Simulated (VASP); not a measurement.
Wanted: the native input for a VASP 6.6.1 run.

| Property | Result |
| --- | --- |
| Task | single point |
| Functional | PBE |
| Potentials or basis | VASP PAW PBE potentials, release 64 (Mg, Zr_sv, N) |
| Cutoff | 600 eV |
| k mesh | 4 × 4 × 2 |
| Occupations | gaussian, width 0.15 eV |
| Spin | no spin polarisation |
| Dipole correction | no |
| Further INCAR settings | ALGO = Normal; EDIFF = 1e-06; NBANDS = 26 |

The structure of Mg3ZrN3 lies in POSCAR:

```
Mg3ZrN3
1.0
    3.1487408987      0.0000000000      0.0000000000
    0.0000000000      3.1487408987      0.0000000000
    0.0000000000      0.0000000000      8.9589345174
Mg Zr N
3 1 3
Direct
    0.5000000000      0.5000000000      0.2328488770
    0.5000000000      0.5000000000      0.7671511230
    0.0000000000      0.0000000000      0.0000000000
    0.0000000000      0.0000000000      0.5000000000
    0.0000000000      0.0000000000      0.2691429896
    0.0000000000      0.0000000000      0.7308570104
    0.5000000000      0.5000000000      0.0000000000
```

The cell was generated, and may not be a known phase.

These files were run (other wordings do the same):

INCAR

```
PREC     = Accurate       # precision mode
ENCUT    = 600            # plane-wave cutoff, eV
EDIFF    = 1E-6           # SCF threshold, eV
ISMEAR   = 0              # smearing method
SIGMA    = 0.15           # smearing width, eV
LREAL    = F              # projectors in reciprocal space
LASPH    = T              # aspherical terms in the spheres
NELM     = 120            # most SCF steps
ALGO     = Normal         # electronic algorithm
ISIF     = 2              # what is computed and relaxed
LWAVE    = F              # write WAVECAR
LCHARG   = F              # write CHGCAR
GGA      = PE             # functional
NBANDS   = 26             # bands
GGA_COMPAT= F
```

KPOINTS

```
Automatic mesh
0
Gamma
  4 4 2
```

Potentials or basis: VASP PAW PBE potentials, release 64 (Mg, Zr_sv, N).

Run with:

```console
$ cat potpaw_PBE.64/Mg/POTCAR potpaw_PBE.64/Zr_sv/POTCAR potpaw_PBE.64/N/POTCAR > POTCAR
$ mpirun -np 1 vasp_std > vasp.out
```

It gave:

- Pressure: -0.3 GPa
- Largest force: 0.044 eV/Å
- Band gap on the k mesh: zero (an odd number of electrons rules out a gap without spin polarisation)

Caveat: the k points lie up to 0.50 Å⁻¹ apart, too coarse for converged energies and pressures of a metal; an odd number of electrons without spin polarisation forces a metal; a magnetic or distorted state may lie lower.

It took 78 s on 1 thread of Intel Xeon 8481C (shared host), peak memory 0.24 GiB.
